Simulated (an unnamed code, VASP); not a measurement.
Two plane-wave programs on BaF2

```xyz
3
Lattice="0.0000 3.1591 3.1591 3.1591 0.0000 3.1591 3.1591 3.1591 0.0000" Properties=species:S:1:pos:R:3 pbc="T T T"
Ba    0.0000    0.0000    0.0000
F     1.5796    1.5796    1.5796
F     4.7387    4.7387    4.7387
```

Change from the starting cell: hydrostatic strain +2.0%.

Alike in both runs: task single point; functional PBE; k mesh 8 × 8 × 8; occupations fermi-dirac, width 0.02 eV; no spin polarisation.

|  | VASP | unnamed code |
| --- | --- | --- |
| version | VASP 6.6.1 | unnamed code |
| potentials or method | VASP PAW PBE potentials, release 64 (Ba_sv, F) | plane waves, PAW |
| plane-wave cutoff (eV) | 600 | 420 |
| valence electrons in the cell | 24 | 24 |

|  | VASP | unnamed code | unnamed code less VASP |
| --- | --- | --- | --- |
| gap on the k mesh at the Fermi level (eV) | 6.52 | 6.58 | +0.058 |
| pressure (GPa) | -1.0 | -1.7 | -0.75 |

Spin-orbit coupling is off throughout.

Time and hardware:

- unnamed code: 0.99 s of wall time on 2 threads of an AMD EPYC 7R13 (Zen 3), started by `dft run input.yaml --threads 2 --pin off --max-ram 20275MiB --backend cpu --events-out ev --progress --plain --runs-dir out`.

Each time is that of a single run on a shared host, so it is rough. A run may also have computed things that aren't shown. The unnamed code was a development build. These times show the scale of the cost.
